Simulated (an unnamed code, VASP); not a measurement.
**HfO2 in VASP and in the unnamed code**

```
Hf O
1.0
     5.08032    0.00000    0.00000
     0.00000    5.16487    0.00000
     0.00000    0.00000    4.89088
Hf O
4 8
Direct
  0.27741 0.28180 0.72793
  0.77741 0.21820 0.27207
  0.72259 0.71820 0.72793
  0.22259 0.78180 0.27207
  0.50000 0.50000 0.42438
  0.00000 0.00000 0.57562
  0.50000 0.00000 0.51095
  0.00000 0.50000 0.48905
  0.31318 0.66365 0.89547
  0.81318 0.83635 0.10453
  0.68682 0.33635 0.89547
  0.18682 0.16365 0.10453
```

Alike in both runs: task electric field gradients; functional PBE; k mesh 4 × 4 × 4; occupations fermi-dirac, width 0.02 eV; no spin polarisation.

```csv
,VASP,unnamed code
version,VASP 6.6.1,unnamed code
potentials or method,"VASP PAW PBE potentials, release 64 (Hf_pv, O)","plane-wave PAW, scalar-relativistic"
plane-wave cutoff (eV),520,420
valence electrons in the cell,88,152
```

VASP gave:

```
gap on the k mesh at the Fermi level (eV)                     : 3.82
pressure (GPa)                                                : 6.5
traceless stress, the component that is largest in VASP (GPa) : -0.39
rms of the force components (eV/Å)                            : 0.043
size of Vzz on the site where it differs most (V/Å²)          : 183.5
```

What did the unnamed code give for the same quantities?

gap on the k mesh at the Fermi level (eV): 3.86; pressure (GPa): 9.9; traceless stress, the component that is largest in VASP (GPa): -0.57; rms of the force components (eV/Å): 0.081; size of Vzz on the site where it differs most (V/Å²): 211.2.

Atom by atom the forces differ by 0.042 eV/Å (rms over components). VASP's potentials hold 88 valence electrons a cell and the unnamed code's 152, so a difference there can come from the potentials and not from the codes.

Spin-orbit coupling is off throughout.

Time and hardware:

- unnamed code: 36 s of wall time on 1 thread of an Intel Xeon Platinum 8259CL (Skylake/Cascade Lake), started by `dft run input.yaml --threads 1 --pin off --max-ram 3072MiB --backend cpu --events-out ev --progress --plain --runs-dir out`.

Each time is that of a single run on a host shared with other jobs, which can slow it. A time includes anything else that the run computed. The unnamed code was a development build. These times show the scale of the cost.
